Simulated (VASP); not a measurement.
# AcSb (P6_3/mmc) in VASP: notebook, part 2 of 2

VASP 6.6.1. The steps go on from the part before.

### Step 3. Single point, PBE

This run uses another cell than the first one, of 40.38 Å³/atom.

Input file INCAR:

```
PREC = Accurate
ENCUT = 520
EDIFF = 1E-6
ISMEAR = 0
SIGMA = 0.05
LREAL = F
LASPH = T
NELM = 100
ALGO = Normal
ISIF = 2
LWAVE = F
LCHARG = T
GGA = PE
LELF = T
LVHAR = T
NBANDS = 24
```

Input file KPOINTS:

```
Automatic mesh
0
Gamma
  8 8 4
```

Input file POSCAR:

```
AcSb
1.0
    4.7358255784      0.0000000000      0.0000000000
   -2.3679127892      4.1013452588      0.0000000000
    0.0000000000      0.0000000000      8.3151037432
Ac Sb
2 2
Direct
    0.0000000000      0.0000000000      0.0000000000
    0.0000000000      0.0000000000      0.5000000000
    0.3333333333      0.6666666667      0.2500000000
    0.6666666667      0.3333333333      0.7500000000
```

Potentials or basis: VASP PAW PBE potentials, release 64 (Ac, Sb).

The run is started by

```bash
cat potpaw_PBE.64/Ac/POTCAR potpaw_PBE.64/Sb/POTCAR > POTCAR
mpirun -np 1 vasp_std > vasp.out
```

OUTCAR:

```text
PREC = Accurate
   ENCUT = 520
   EDIFF = 1E-6
   ISMEAR = 0
   LREAL = F
   LASPH = T
   NELM = 100
   ISIF = 2
   GGA = PE

 ion  position               nearest neighbor table
   1  0.000  0.000  0.000-   3 3.43   4 3.43   4 3.43   3 3.43   4 3.43   3 3.43
   2  0.000  0.000  0.500-   3 3.43   4 3.43   4 3.43   3 3.43   4 3.43   3 3.43
   3  0.333  0.667  0.250-   1 3.43   2 3.43   1 3.43   2 3.43   1 3.43   2 3.43
   4  0.667  0.333  0.750-   1 3.43   2 3.43   1 3.43   2 3.43   1 3.43   2 3.43

  LATTYP: Found a hexagonal cell.
 ALAT       =     4.7358255784
 C/A-ratio  =     1.7557875824

  Lattice vectors:

 A1 = (   4.7358255784,   0.0000000000,   0.0000000000)
 A2 = (  -2.3679127892,   4.1013452588,   0.0000000000)
 A3 = (   0.0000000000,   0.0000000000,   8.3151037432)

Analysis of symmetry for initial positions (statically):
=====================================================================
 Subroutine PRICEL returns:
 Original cell was already a primitive cell.

 Routine SETGRP: Setting up the symmetry group for a
 hexagonal supercell.

 Subroutine GETGRP returns: Found 24 space group operations
 (whereof 12 operations were pure point group operations)
 out of a pool of 24 trial point group operations.

The static configuration has the point symmetry D_3d.
 The point group associated with its full space group is D_6h.

Analysis of symmetry for dynamics (positions and initial velocities):
=====================================================================
 Subroutine PRICEL returns:
 Original cell was already a primitive cell.

 Routine SETGRP: Setting up the symmetry group for a
 hexagonal supercell.

 Subroutine GETGRP returns: Found 24 space group operations
 (whereof 12 operations were pure point group operations)
 out of a pool of 24 trial point group operations.

The dynamic configuration has the point symmetry D_3d.
 The point group associated with its full space group is D_6h.

 Subroutine INISYM returns: Found 24 space group operations
 (whereof 12 operations are pure point group operations),
 and found     1 'primitive' translations

----------------------------------------------------------------------------------------

                                     Primitive cell

  volume of cell :     161.5064

  direct lattice vectors                    reciprocal lattice vectors
     4.735825578  0.000000000  0.000000000     0.211156425  0.121911219  0.000000000
    -2.367912789  4.101345259  0.000000000     0.000000000  0.243822438  0.000000000
     0.000000000  0.000000000  8.315103743     0.000000000  0.000000000  0.120263082

  length of vectors
     4.735825578  4.735825578  8.315103743     0.243822438  0.243822438  0.120263082

  position of ions in fractional coordinates (direct lattice)
     0.000000000  0.000000000  0.000000000
     0.000000000  0.000000000  0.500000000
     0.333333333  0.666666667  0.250000000
     0.666666667  0.333333333  0.750000000

  ion indices of the primitive-cell ions
   primitive index   ion index
                 1           1
                 2           2
                 3           3
                 4           4

----------------------------------------------------------------------------------------

 KPOINTS: Automatic mesh

Automatic generation of k-mesh.
 Grid dimensions read from file:
 generate k-points for:    8    8    4

 Generating k-lattice:

  Cartesian coordinates                     Fractional coordinates (reciprocal lattice)
     0.026394553  0.015238902  0.000000000     0.125000000 -0.000000000  0.000000000
     0.000000000  0.030477805  0.000000000     0.000000000  0.125000000  0.000000000
     0.000000000  0.000000000  0.030065770     0.000000000  0.000000000  0.250000000

  Length of vectors
     0.030477805  0.030477805  0.030065770

  Shift w.r.t. Gamma in fractional coordinates (k-lattice)
     0.000000000  0.000000000  0.000000000

 Subroutine IBZKPT returns following result:
 ===========================================

 Found     30 irreducible k-points:

 Following reciprocal coordinates:
            Coordinates               Weight
  0.000000  0.000000  0.000000      1.000000
  0.125000  0.000000  0.000000      6.000000
  0.250000  0.000000  0.000000      6.000000
  0.375000  0.000000  0.000000      6.000000
  0.500000  0.000000  0.000000      3.000000
  0.125000  0.125000  0.000000      6.000000
[... 16 lines left out ...]
  0.250000  0.000000  0.500000      6.000000
  0.375000  0.000000  0.500000      6.000000
 [... further k-points ...]
   k-points           NKPTS =     30   k-points in BZ     NKDIM =     30   number of bands    NBANDS=     24
   number of dos      NEDOS =    301   number of ions     NIONS =      4
   total plane-waves  NPLWV =  82944
   dimension x,y,z NGX =    36 NGY =   36 NGZ =   64
   dimension x,y,z NGXF=    72 NGYF=   72 NGZF=  128
   ions per type =               2   2
   NGX,Y,Z   is equivalent  to a cutoff of  12.64, 12.64, 12.80 a.u.
   NGXF,Y,Z  is equivalent  to a cutoff of  25.27, 25.27, 25.59 a.u.
 SYSTEM =  unknown system
   PREC   = accura    normal or accurate (medium, high low for compatibility)
   ISTART =      0    job   : 0-new  1-cont  2-samecut
   ICHARG =      2    charge: 1-file 2-atom 10-const
   ISPIN  =      1    spin polarized calculation?
   LNONCOLLINEAR =      F non collinear calculations
   LSORBIT =      F    spin-orbit coupling
   LASPH  =      T    aspherical Exc in radial PAW
   ENCUT  =  520.0 eV  38.22 Ry    6.18 a.u.   8.81  8.81 15.46*2*pi/ulx,y,z
   NELM   =    100;   NELMIN=  2; NELMDL= -5     # of ELM steps
   EDIFF  = 0.1E-05   stopping-criterion for ELM
   LREAL  =      F    real-space projection
   EDIFFG = 0.1E-04   stopping-criterion for IOM
   NSW    =      0    number of steps for IOM
   IBRION =     -1    ionic relax: 0-MD 1-quasi-New 2-CG
   NFREE  =      0    steps in history (QN), initial steepest desc. (CG)
   ISIF   =      2    stress and relaxation
   ISYM   =      2    0-nonsym 1-usesym 2-fastsym
   POTIM  = 0.5000    time-step for ionic-motion
   TEBEG  =    0.0;   TEEND  =   0.0 temperature during run
   PSTRESS=    0.0 pullay stress
   NELECT =      32.0000    total number of electrons
   NUPDOWN=      -1.0000    fix difference up-down
   EMIN   =  10.00;   EMAX   =-10.00  energy-range for DOS
[... 5 lines left out ...]
     AMIX     =   0.40;   BMIX     =  1.00
     AMIX_MAG =   1.60;   BMIX_MAG =  1.00
  volume/ion in A,a.u.               =      40.38       272.47
  Fermi-wavevector in a.u.,A,eV,Ry     =   0.954395  1.803545 12.393142  0.910870
  Thomas-Fermi vector in A             =   2.083138
   LORBIT       =      0    0 simple, 1 ext, 2 COOP (PROOUT), +10 PAW based schemes
   GGA     = PE    functional components
   LHFCALC =     F    Hartree Fock is set to
   AEXX    =    0.0000 exact exchange contribution
   IVDW    =     0    specifies the selected vdW correction
   LEPSILON=     F    determine dielectric tensor
   LRPA    =     F    only Hartree local field effects (RPA)
 non-spin polarized calculation
 Gauss-broadening in eV      SIGMA  =   0.05
  energy-cutoff  :      520.00
  volume of cell :      161.51
 maximum number of plane-waves:      4381
 NGX is ok and might be reduce to    36
   NGX = 17   NGY = 17   NGZ = 31

 number of electron      32.0000001 magnetization

 Free energy of the ion-electron system (eV)
  ---------------------------------------------------
  ext. energy  EPLUGINS =         0.00000000
  ---------------------------------------------------
  free energy    TOTEN  =       -20.71418783 eV

  energy without entropy =      -20.71358953  energy(sigma->0) =      -20.71388868

 E-fermi :   5.2974     XC(G=0):  -8.9977

 val. band max:        5.2880008898   @ k =   0.5000   0.0000   0.0000
 cond. band min:       5.2991768417   @ k =   0.0000   0.0000   0.0000
 fundamental gap:      0.0111759519
 Fermi energy:         5.2974104229

 k-point     1 :       0.0000    0.0000    0.0000
  band No.  band energies     occupation
      1     -30.1049      2.00000
      2     -30.0863      2.00000
      3     -10.2113      2.00000
      4      -9.7605      2.00000
      5      -9.7605      2.00000
      6      -9.6987      2.00000
[... 16 lines left out ...]
     23       8.0677      0.00000
     24       9.3736      0.00000
[... 598 lines left out ...]
      2     -30.0902      2.00000
      3      -9.9660      2.00000
      4      -9.9660      2.00000
      5      -9.8517      2.00000
      6      -9.8517      2.00000
[... 16 lines left out ...]
     23       9.2402      0.00000
     24       9.2402      0.00000

 [... further k-points ...]
[... 5 lines left out ...]
  --------------------------------------------------------------------------------------
  -------------------------------------------------------------------------------------
  Total       -0.0490586     -0.0490586     -0.1239907      0.0000000      0.0000000     -0.0000000
  in kB       -0.4866718     -0.4866718     -1.2300141      0.0000000      0.0000000     -0.0000000
  external PRESSURE =      -0.7344525 kB  Pullay stress =       0.0000000 kB

 VOLUME and BASIS-vectors are now :
 -----------------------------------------------------------------------------
  energy-cutoff  :      520.00
  volume of cell :      161.51
      direct lattice vectors                 reciprocal lattice vectors
     4.735825578  0.000000000  0.000000000     0.211156425  0.121911219  0.000000000
    -2.367912789  4.101345259  0.000000000     0.000000000  0.243822438  0.000000000
     0.000000000  0.000000000  8.315103743     0.000000000  0.000000000  0.120263082

 POSITION                                       TOTAL-FORCE (eV/Angst)
 -----------------------------------------------------------------------------------
      0.00000      0.00000      0.00000        -0.000000      0.000000      0.000000
      0.00000      0.00000      4.15755        -0.000000      0.000000      0.000000
     -0.00000      2.73423      2.07878        -0.000000     -0.000000      0.000000
      2.36791      1.36712      6.23633         0.000000      0.000000     -0.000000
 -----------------------------------------------------------------------------------
    total drift:                               -0.000000      0.000000     -0.000000

  FREE ENERGIE OF THE ION-ELECTRON SYSTEM (eV)
  ---------------------------------------------------
  free  energy   TOTEN  =       -20.7141878286 eV

  energy  without entropy=      -20.7135895339  energy(sigma->0) =      -20.71388868
```

stdout:

```text
POSCAR found type information on POSCAR AcSb
 POSCAR found :  2 types and       4 ions
 scaLAPACK will be used
 LDA part: xc-table for (Slater+PW92), standard interpolation
 POSCAR, INCAR and KPOINTS ok, starting setup
 FFT: planning ... GRIDC
 FFT: planning ... GRID_SOFT
 FFT: planning ... GRID
 WAVECAR not read
 entering main loop
```

It took 2 min on 1 thread of Intel Xeon Platinum 8259CL at 2.50GHz (Skylake/Cascade Lake), shared host; peak memory 0.35 GiB.

What came out:

```
Free energy            : -20.7142 eV
Pressure               : -0.1 GPa
Band gap on the k mesh : zero (bands 16 and 17 overlap by 0.19 eV)
```

Caveat: spin-orbit coupling is left out, which moves the levels of the heavy elements.

### Step 4. Relaxation of shape and atoms at fixed volume, PBE

This run uses another cell than the first one, of 40.38 Å³/atom.

Input file INCAR:

```
SYSTEM = AcSb
PREC = Accurate ; ENCUT = 600
EDIFF = 1E-6 ; ISMEAR = 0
SIGMA = 0.05 ; LREAL = .False.
LASPH = .True. ; NELM = 100
ALGO = Normal ; ISIF = 4
LWAVE = .False. ; LCHARG = .False.
GGA = PE ; IBRION = 2
NSW = 60 ; EDIFFG = -0.01
```

Input file KPOINTS:

```
Automatic mesh
0
Gamma
  8 8 4
  0 0 0
```

POSCAR is that of step 3.

The run is started by

```bash
cat potpaw_PBE.64/Ac/POTCAR potpaw_PBE.64/Sb/POTCAR > POTCAR
mpirun -np 1 vasp_std > vasp.out
```

It took 3.1 min on 1 thread of Intel Xeon Platinum 8259CL at 2.50GHz (Skylake/Cascade Lake), shared host; peak memory 0.42 GiB.

Results (log left out):

- Free energy: -20.7142 eV
- Energy gained by relaxing: 0.0 meV/atom
- Ionic steps: 2
- Pressure after relaxing: -0.1 GPa
- Band gap on the k mesh: zero (bands 16 and 17 overlap by 0.19 eV)

Final structure:
```yaml
crystal:
  lattice:
    - [4.73722, 0.00000, 0.00000]
    - [-2.36861, 4.10255, 0.00000]
    - [0.00000, 0.00000, 8.31022]
  atoms:
    - { symbol: Ac, position: [0.00000, 0.00000, 0.00000] }
    - { symbol: Ac, position: [0.00000, 0.00000, 0.50000] }
    - { symbol: Sb, position: [0.33333, 0.66667, 0.25000] }
    - { symbol: Sb, position: [0.66667, 0.33333, 0.75000] }
```

Levels at points of the mesh, in eV from the Fermi level:
```csv
k point,band 12,band 13,band 14,band 15,band 16,band 17,band 18,band 19,band 20
"(0.00, 0.00, 0.00)",-1.36,-1.36,-0.13,0.00,0.18,0.18,1.64,1.64,1.72
"(0.50, 0.00, 0.00)",-2.08,-1.52,-1.18,-0.79,-0.25,-0.01,1.62,3.37,3.37
"(0.00, 0.00, 0.50)",-2.13,-0.81,-0.81,-0.81,-0.81,1.50,1.50,2.17,2.17
"(0.50, 0.00, 0.50)",-2.46,-1.24,-1.24,-0.97,-0.97,1.03,1.03,2.81,2.81
```

Caveat: spin-orbit coupling is left out, which moves the levels of the heavy elements.

### Step 5. Single point, PBE

Input file INCAR:

```
SYSTEM = AcSb
PREC     = Accurate       ! precision mode
ENCUT    = 520            ! plane-wave cutoff, eV
EDIFF    = 1E-6           ! SCF threshold, eV
ISMEAR   = 0              ! smearing method
SIGMA    = 0.05           ! smearing width, eV
LREAL    = Auto         
LASPH    = .True.         ! aspherical terms in the spheres
NELM     = 100            ! most SCF steps
ALGO     = Normal         ! electronic algorithm
ISIF     = 2              ! what is computed and relaxed
LWAVE    = .False.        ! write WAVECAR
LCHARG   = .True.         ! write CHGCAR
GGA      = PE             ! functional
LELF     = .True.         ! ELF
LVHAR    = .True.       
NBANDS   = 78             ! bands
```

Input file KPOINTS:

```
Automatic mesh
0
Gamma
  3 3 3
  0 0 0
```

Input file POSCAR:

```
AcSb
1.0
    9.4716511568      0.0000000000      0.0000000000
   -4.7358255784      8.2026905176      0.0000000000
    0.0000000000      0.0000000000      8.3151037432
Ac Sb
8 8
Direct
    0.0000000000      0.0000000000      0.0000000000
    0.0000000000      0.0000000000      0.5000000000
    0.0000000000      0.5000000000      0.0000000000
    0.0000000000      0.5000000000      0.5000000000
    0.5000000000      0.0000000000      0.0000000000
    0.5000000000      0.0000000000      0.5000000000
    0.5000000000      0.5000000000      0.0000000000
    0.5000000000      0.5000000000      0.5000000000
    0.1666666667      0.3333333333      0.2500000000
    0.3333333333      0.1666666667      0.7500000000
    0.1666666667      0.8333333333      0.2500000000
    0.3333333333      0.6666666667      0.7500000000
    0.6666666667      0.3333333333      0.2500000000
    0.8333333333      0.1666666667      0.7500000000
    0.6666666667      0.8333333333      0.2500000000
    0.8333333333      0.6666666667      0.7500000000
```

The run is started by

```bash
cat potpaw_PBE.64/Ac/POTCAR potpaw_PBE.64/Sb/POTCAR > POTCAR
mpirun -np 1 vasp_std > vasp.out
```

It took 13 min on 1 thread of Intel Xeon Platinum 8259CL at 2.50GHz (Skylake/Cascade Lake), shared host; peak memory 0.75 GiB.

The run converged. Its results:

```
Free energy            : -82.8199 eV
Pressure               : -0.1 GPa
Band gap on the k mesh : zero (filled and empty bands touch)
```

Levels at points of the mesh, in eV from the Fermi level:
```tsv
k point	band 62	band 63	band 64	band 65	band 66	band 67
(0.00, 0.00, 0.00)	-0.12	0.00	0.00	0.00	0.01	0.18
```

Caveat: spin-orbit coupling is left out, which moves the levels of the heavy elements.

### Step 6. Summary

| task | cell | k mesh | cutoff (eV) | gap on the mesh (eV) | pressure (GPa) |
| --- | --- | --- | --- | --- | --- |
| single point | a = 5.158, b = 5.158, c = 7.189 Å, angles 90.0, 90.0, 120.0°, 4 atoms, atomic positions A | 4 × 4 × 4 | 520 | none | -0.6 |
| single point | a = 4.736, b = 4.736, c = 8.315 Å, angles 90.0, 90.0, 120.0°, 4 atoms, atomic positions A | 8 × 8 × 4 | 520 | none | -0.1 |
| relaxation of shape and atoms at fixed volume | relaxed from a = 4.736, b = 4.736, c = 8.315 Å, angles 90.0, 90.0, 120.0°, 4 atoms, atomic positions A | 8 × 8 × 4 | 600 | none | -0.1 |
| single point | a = 9.472, b = 9.472, c = 8.315 Å, angles 90.0, 90.0, 120.0°, 16 atoms, atomic positions B | 3 × 3 × 3 | 520 | none | -0.1 |

Alike in all rows: level PBE; potentials or basis VASP PAW PBE potentials, release 64 (Ac, Sb); no spin polarisation; smearing gaussian 0.05 eV.

Caveats: spin-orbit coupling is left out, which moves the levels of the heavy elements; the stress differs along the axes, from -5 to 8 GPa (at least some runs).

Absolute energies hang on the potentials; compare differences alone.

The gap in the log of VASP goes by the Fermi energy; the results here count the filled bands.